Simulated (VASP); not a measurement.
# EuS (Fm-3m) in VASP: relaxation of cell and atoms with r2SCAN+D4

Aim: the relaxation of cell and atoms of EuS with r2SCAN+D4.

Program: VASP 6.6.1. These are calculated values, not measurements. Logs are shortened: lines on timing, memory, paths and dates and some standing lists are left out, and cuts for length are marked.

## (1) The cell of the first run

The structure is cubic, space group Fm-3m (No. 225). The conventional cell has a = 5.957 Å, b = 5.957 Å, c = 5.957 Å, α = 90.00°, β = 90.00°, γ = 90.00°. Eu (site symmetry m-3m) has 6 S at 2.98 Å within 3.9 Å. S (site symmetry m-3m) has 6 Eu at 2.98 Å within 3.9 Å.

## (2) Relaxation of cell and atoms, r2SCAN+D4, collinear spin, ferromagnetic start

Input file POSCAR:

```
EuS
1.0
    4.2122350000      0.0000000000      0.0000000000
    2.1061175000      3.6479025167      0.0000000000
    2.1061175000      1.2159675056      3.4392754756
Eu S
1 1
Direct
    0.0000000000      0.0000000000      0.0000000000
    0.5000000000      0.5000000000      0.5000000000
```

Input file INCAR.step1:

```
SYSTEM = EuS
PREC     = Accurate       ! precision mode
ENCUT    = 800            ! plane-wave cutoff, eV
ISMEAR   = -1             ! smearing method
SIGMA    = 0.1            ! smearing width, eV
LREAL    = .FALSE.        ! projectors in reciprocal space
LASPH    = .TRUE.         ! aspherical terms in the spheres
NELM     = 200            ! most SCF steps
ISPIN    = 2              ! spin polarisation
MAGMOM   = 7 0            ! initial moments
LMAXMIX  = 6              ! l up to which the mixer works
GGA      = PE             ! functional
ALGO     = Normal         ! electronic algorithm
EDIFF    = 1E-5           ! SCF threshold, eV
LWAVE    = .TRUE.         ! write WAVECAR
LCHARG   = .FALSE.        ! write CHGCAR
GGA_COMPAT= .FALSE.      
IBRION   = 2              ! ionic algorithm
ISIF     = 3              ! what is computed and relaxed
EDIFFG   = -0.005         ! ionic threshold
NELMIN   = 4            
NSW      = 100            ! ionic steps
```

Input file INCAR.step2:

```
SYSTEM = EuS
PREC     = Accurate       ! precision mode
ENCUT    = 800            ! plane-wave cutoff, eV
EDIFF    = 1E-7           ! SCF threshold, eV
ISMEAR   = -1             ! smearing method
SIGMA    = 0.1            ! smearing width, eV
LREAL    = .FALSE.        ! projectors in reciprocal space
LASPH    = .TRUE.         ! aspherical terms in the spheres
NELM     = 200            ! most SCF steps
ALGO     = Normal         ! electronic algorithm
ISIF     = 3              ! what is computed and relaxed
LWAVE    = .FALSE.        ! write WAVECAR
LCHARG   = .FALSE.        ! write CHGCAR
ISPIN    = 2              ! spin polarisation
MAGMOM   = 7 0            ! initial moments
LORBIT   = 11             ! projections on sites
LMAXMIX  = 6              ! l up to which the mixer works
METAGGA  = R2SCAN         ! meta-GGA
LMIXTAU  = .TRUE.       
IVDW     = 13             ! dispersion correction
VDW_S6   = 1.0          
VDW_S8   = 0.6018749    
VDW_A1   = 0.51559235   
VDW_A2   = 5.77342911   
IBRION   = 2              ! ionic algorithm
NSW      = 80             ! ionic steps
EDIFFG   = -0.05          ! ionic threshold
ISTART   = 1            
GGA_COMPAT= .FALSE.      
NELMIN   = 4
```

Input file KPOINTS:

```
regular mesh
0
G
  6 6 6
  0 0 0
```

Potentials or basis: VASP PAW PBE potentials, release 64 (Eu, S).

Run with:

```sh
$ cat potpaw_PBE.64/Eu/POTCAR potpaw_PBE.64/S/POTCAR > POTCAR
$ cp INCAR.step1 INCAR
$ mpirun -np 1 vasp_std > vasp.out
$ cp INCAR.step2 INCAR
$ mpirun -np 1 vasp_std > vasp.out
```

OUTCAR:

```text
SYSTEM = EuS
   PREC = Accurate
   ENCUT = 800
   EDIFF = 1E-7
   ISMEAR = -1
   LREAL = .FALSE.
   LASPH = .TRUE.
   NELM = 200
   ISIF = 3
   ISPIN = 2
   LORBIT = 11
   METAGGA = R2SCAN
   IVDW = 13
   IBRION = 2
   NSW = 80
   EDIFFG = -0.05
   ISTART = 1
   NELMIN = 4

 ion  position               nearest neighbor table
   1  0.000  0.000  0.000-   2 2.98   2 2.98   2 2.98   2 2.98   2 2.98   2 2.98
   2  0.500  0.500  0.500-   1 2.98   1 2.98   1 2.98   1 2.98   1 2.98   1 2.98

  LATTYP: Found a face centered cubic cell.
 ALAT       =     5.9569998649

  Lattice vectors:

 A1 = (   4.2122350000,   0.0000000000,   0.0000000000)
 A2 = (   2.1061175000,   3.6479025167,   0.0000000000)
 A3 = (   2.1061175000,   1.2159675056,   3.4392754756)

Analysis of symmetry for initial positions (statically):
=====================================================================
 Subroutine PRICEL returns:
 Original cell was already a primitive cell.

 Routine SETGRP: Setting up the symmetry group for a
 face centered cubic supercell.

 Subroutine GETGRP returns: Found 48 space group operations
 (whereof 48 operations were pure point group operations)
 out of a pool of 48 trial point group operations.

The static configuration has the point symmetry O_h .

Analysis of symmetry for dynamics (positions and initial velocities):
=====================================================================
 Subroutine PRICEL returns:
 Original cell was already a primitive cell.

 Routine SETGRP: Setting up the symmetry group for a
 face centered cubic supercell.

 Subroutine GETGRP returns: Found 48 space group operations
 (whereof 48 operations were pure point group operations)
 out of a pool of 48 trial point group operations.

The dynamic configuration has the point symmetry O_h .

Analysis of structural, dynamic, and magnetic symmetry:
=====================================================================
 Subroutine PRICEL returns:
 Original cell was already a primitive cell.

 Routine SETGRP: Setting up the symmetry group for a
 face centered cubic supercell.

 Subroutine GETGRP returns: Found 48 space group operations
 (whereof 48 operations were pure point group operations)
 out of a pool of 48 trial point group operations.

The overall configuration has the point symmetry O_h .

 Subroutine INISYM returns: Found 48 space group operations
 (whereof 48 operations are pure point group operations),
 and found     1 'primitive' translations

----------------------------------------------------------------------------------------
[... 88 lines left out ...]
   IBRION =      2    ionic relax: 0-MD 1-quasi-New 2-CG
   NFREE  =      1    steps in history (QN), initial steepest desc. (CG)
   ISIF   =      3    stress and relaxation
   ISYM   =      2    0-nonsym 1-usesym 2-fastsym
   POTIM  = 0.5000    time-step for ionic-motion
   TEBEG  =    0.0;   TEEND  =   0.0 temperature during run
   PSTRESS=    0.0 pullay stress
   NELECT =      23.0000    total number of electrons
   NUPDOWN=      -1.0000    fix difference up-down
   EMIN   =  10.00;   EMAX   =-10.00  energy-range for DOS
   EFERMI =   0.00;   METHOD = LEGACY
   ISMEAR =    -1;   SIGMA  =   0.10  broadening in eV -4-tet -1-fermi 0-gaus
   EFERMI_NEDOS =   21; number of points for ismear=-14 and -15
   IALGO  =     38    algorithm
   IMIX   =      4    mixing-type and parameters
     AMIX     =   0.40;   BMIX     =  1.00
     AMIX_MAG =   1.60;   BMIX_MAG =  1.00
  volume/ion in A,a.u.               =      26.42       178.32
  Fermi-wavevector in a.u.,A,eV,Ry     =   1.240633  2.344456 20.941668  1.539169
  Thomas-Fermi vector in A             =   2.375065
   LORBIT       =     11    0 simple, 1 ext, 2 COOP (PROOUT), +10 PAW based schemes
   METAGGA = R2SCAN    functional components
   LHFCALC =     F    Hartree Fock is set to
   AEXX    =    0.0000 exact exchange contribution
   IVDW    =    13    specifies the selected vdW correction
   LEPSILON=     F    determine dielectric tensor
   LRPA    =     F    only Hartree local field effects (RPA)
 conjugate gradient relaxation of ions
 spin polarized calculation
  energy-cutoff  :      800.00
  volume of cell :       52.85
 maximum number of plane-waves:      2733
   NGX = 19   NGY = 19   NGZ = 19

--------------------------------------- Ionic step        1  -------------------------------------------

 number of electron      23.0000002 magnetization       6.9719852

 Free energy of the ion-electron system (eV)
  ---------------------------------------------------
  ext. energy  EPLUGINS =         0.00000000
  ---------------------------------------------------
  free energy    TOTEN  =       -52.63473389 eV

  energy without entropy =      -52.59556275  energy(sigma->0) =      -52.61514832

------------------------ aborting loop because EDIFF is reached ----------------------------------------

  DFT-D4 for vdW energy calculation

  Edisp (eV):   -0.20343
[... 71 lines left out ...]
--------------------------------------- Ionic step        3  -------------------------------------------

 number of electron      22.9999999 magnetization       6.9566830

 Free energy of the ion-electron system (eV)
  ---------------------------------------------------
  ext. energy  EPLUGINS =         0.00000000
  ---------------------------------------------------
  free energy    TOTEN  =       -52.65612143 eV

  energy without entropy =      -52.61361365  energy(sigma->0) =      -52.63486754

 E-fermi :   4.8058     XC(G=0): -10.4238

 val. band max:        4.7342889936   @ k =   0.0000   0.0000   0.0000
 cond. band min:       4.9001478566   @ k =   0.3333   0.3333   0.0000
 fundamental gap:      0.1658588630
 Fermi energy:         4.8058139842

 spin component 1

 k-point     1 :       0.0000    0.0000    0.0000
  band No.  band energies     occupation
      1     -38.2097      1.00000
      2     -16.2970      1.00000
      3     -16.2970      1.00000
      4     -16.2970      1.00000
      5      -9.6739      1.00000
      6       1.6037      1.00000
[... 328 lines left out ...]
      5      -9.0699      1.00000
      6       0.4070      1.00000
[... 11 lines left out ...]
     18       8.5821      0.00000
     19       9.4355      0.00000
 Fermi energy:         4.8058139842

 spin component 2

 k-point     1 :       0.0000    0.0000    0.0000
  band No.  band energies     occupation
      1     -34.5712      1.00000
      2     -13.7249      1.00000
      3     -13.7249      1.00000
      4     -13.7249      1.00000
      5      -9.6594      1.00000
      6       1.8009      1.00000
[... 374 lines left out ...]
  FREE ENERGIE OF THE ION-ELECTRON SYSTEM (eV)
  ---------------------------------------------------
  free  energy   TOTEN  =       -52.8724676179 eV

  energy  without entropy=      -52.8299598415  energy(sigma->0) =      -52.85121373

 reached required accuracy - stopping structural energy minimisation

 total charge

# of ion       s       p       d       f       tot
--------------------------------------------------
    1        2.037   5.808   0.318   6.657  14.821
    2        1.306   2.487   0.000   0.000   3.793
--------------------------------------------------
tot          3.343   8.295   0.318   6.657  18.614

 magnetization (x)

# of ion       s       p       d       f       tot
--------------------------------------------------
    1       -0.026  -0.188   0.090   6.626   6.502
    2       -0.010  -0.072   0.000   0.000  -0.082
--------------------------------------------------
tot         -0.035  -0.260   0.090   6.626   6.420
```

OUTCAR.step1:

```text
SYSTEM = EuS
   PREC = Accurate
   ENCUT = 800
   ISMEAR = -1
   LREAL = .FALSE.
   LASPH = .TRUE.
   NELM = 200
   ISPIN = 2
   GGA = PE
   EDIFF = 1E-5
   IBRION = 2
   ISIF = 3
   EDIFFG = -0.005
   NELMIN = 4
[... 744 lines left out ...]
     18       8.2390      0.00000
     19       9.0710      0.00000
 Fermi energy:         4.7449544375

 spin component 2

 k-point     1 :       0.0000    0.0000    0.0000
  band No.  band energies     occupation
      1     -33.7668      1.00000
      2     -13.2749      1.00000
      3     -13.2749      1.00000
      4     -13.2749      1.00000
      5      -8.9650      1.00000
      6       2.0233      1.00000
[... 370 lines left out ...]
  FREE ENERGIE OF THE ION-ELECTRON SYSTEM (eV)
  ---------------------------------------------------
  free  energy   TOTEN  =       -19.9545743903 eV

  energy  without entropy=      -19.9011029953  energy(sigma->0) =      -19.92783869

 reached required accuracy - stopping structural energy minimisation
```

OSZICAR.step1:

```text
N       E                     dE             d eps       ncg     rms          rms(c)
DAV:   1     0.172857429098E+03    0.17286E+03   -0.11472E+04  1454   0.698E+03
DAV:   2     0.206651885796E+02   -0.15219E+03   -0.13524E+03  1601   0.406E+02
DAV:   3    -0.142918881062E+02   -0.34957E+02   -0.33863E+02  1770   0.178E+02
[... 289 lines left out ...]
  34 F= -.19954574E+02 E0= -.19927810E+02  d E =-.746003E-04  mag=     6.9318
       N       E                     dE             d eps       ncg     rms          rms(c)
DAV:   1    -0.199545753946E+02   -0.52752E-06   -0.26633E-06   617   0.314E-02    0.223E-02
DAV:   2    -0.199545759321E+02   -0.53755E-06   -0.34286E-05  1098   0.134E-01    0.324E-02
DAV:   3    -0.199545744129E+02    0.15192E-05   -0.88149E-06   893   0.793E-02    0.337E-03
DAV:   4    -0.199545743903E+02    0.22646E-07   -0.12313E-06   642   0.177E-02
  35 F= -.19954574E+02 E0= -.19927839E+02  d E =-.449172E-07  mag=     6.9318
```

It took 49 min on 1 thread of Oxide Virtual Turin-like, shared host; peak memory 0.35 GiB.

What came out:

| Property | Result |
| --- | --- |
| Free energy | -52.8725 eV |
| Relaxed volume | 24.80 Å³/atom |
| Relaxed cell | a = 4.124 Å, b = 4.124 Å, c = 4.124 Å, α = 60.00°, β = 60.00°, γ = 60.00° |
| Space group after relaxing (to 0.1 Å) | Fm-3m (No. 225) |
| Energy gained by relaxing | 17.2 meV/atom |
| Ionic steps | 3 |
| Pressure after relaxing | 0.0 GPa |
| Net moment | 6.96 μB per cell |
| Site moments | Eu +6.50; S -0.08 μB |
| Valence electrons inside the program's atomic spheres | Eu 14.82; S 3.79 |
| Dispersion energy per atom | -0.108 eV |

The path:
| step | energy change (eV) | largest force (eV/Å) | pressure (GPa) | volume (Å³) |
| --- | --- | --- | --- | --- |
| 1 | 0.0000 | 0.0000 | -3.20 | 52.85 |
| 2 | -0.0325 | 0.0000 | 0.86 | 48.91 |
| 3 | -0.0343 | 0.0000 | 0.00 | 49.60 |

Final structure:
```
Eu S
1.0
     4.12427    0.00000    0.00000
     2.06213    3.57172    0.00000
     2.06213    1.19057    3.36745
Eu S
1 1
Direct
  0.00000 0.00000 0.00000
  0.50000 0.50000 0.50000
```

Caveat: the PAW data sets were made with another functional, which shifts forces and pressure a little; spin-orbit coupling is left out, which moves the levels of the heavy elements; a cell with one magnetic atom can't hold antiferromagnetic order, which such compounds often take; semilocal functionals describe open f shells poorly, which spoils levels, moments and volumes.
